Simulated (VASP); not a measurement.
## TaN: electric field gradients with PBEsol

Crystal: TaN.

```
Ta N
1.0
     0.00000    2.11363    2.17900
     2.11363    0.00000    2.17900
     2.11363    2.11363    0.00000
Ta N
1 1
Cartesian
  2.1136 2.1136 2.1790
  0.0000 0.0000 0.0000
```

This cell differs from its parent crystal: equal xx and yy strain of -3 %.

- Program: VASP 6.6.1
- Task: electric field gradients
- Functional: PBEsol
- Potentials or basis: VASP PAW PBE potentials, release 64 (Ta_pv, N)
- Cutoff: 520 eV
- k mesh: 9 × 9 × 9
- Occupations: fermi-dirac, width 0.02 eV
- Spin: no spin polarisation
- Dipole correction: no
- Further INCAR settings: ALGO = Normal; EDIFF = 1e-08; NBANDS = 15

```json
{
  "Pressure": "33.0 GPa",
  "Band gap on the k mesh": "zero (bands 8 and 9 overlap by 4.01 eV)",
  "Largest electric field gradient by atom": "Ta +149.7; N +10.5 V/Å²"
}
```

Stress tensor (GPa, compression positive):
```
42.48  0.00  0.00
 0.00 42.48  0.00
 0.00  0.00 13.98
```

Levels at points of the mesh, in eV from the Fermi level:
```tsv
k point	band 6	band 7	band 8	band 9	band 10	band 11
(0.00, 0.00, 0.00)	-3.87	-3.87	-2.54	-2.13	-2.13	-0.22
```

Electric field gradients, principal values (V/Å²):
```
atom    least   middle  greatest (by size)
1 Ta  -74.850  -74.852             149.702
 2 N   -5.253   -5.255              10.507
```

Wall time 11 s on 1 thread of AMD EPYC 9R45 96-Core Processor (Zen 5) (shared host), peak memory 0.12 GiB.

Caveat: the cell differs from its parent crystal (equal xx and yy strain of -3 %); the stress differs along the axes, from 14 to 42 GPa; without QUAD_EFG the Cq values of the log hold for a quadrupole moment of 1 mb, not for the nuclei; the PAW data sets were made with another functional, which shifts forces and pressure a little; spin-orbit coupling is left out, which moves the levels of the heavy elements.
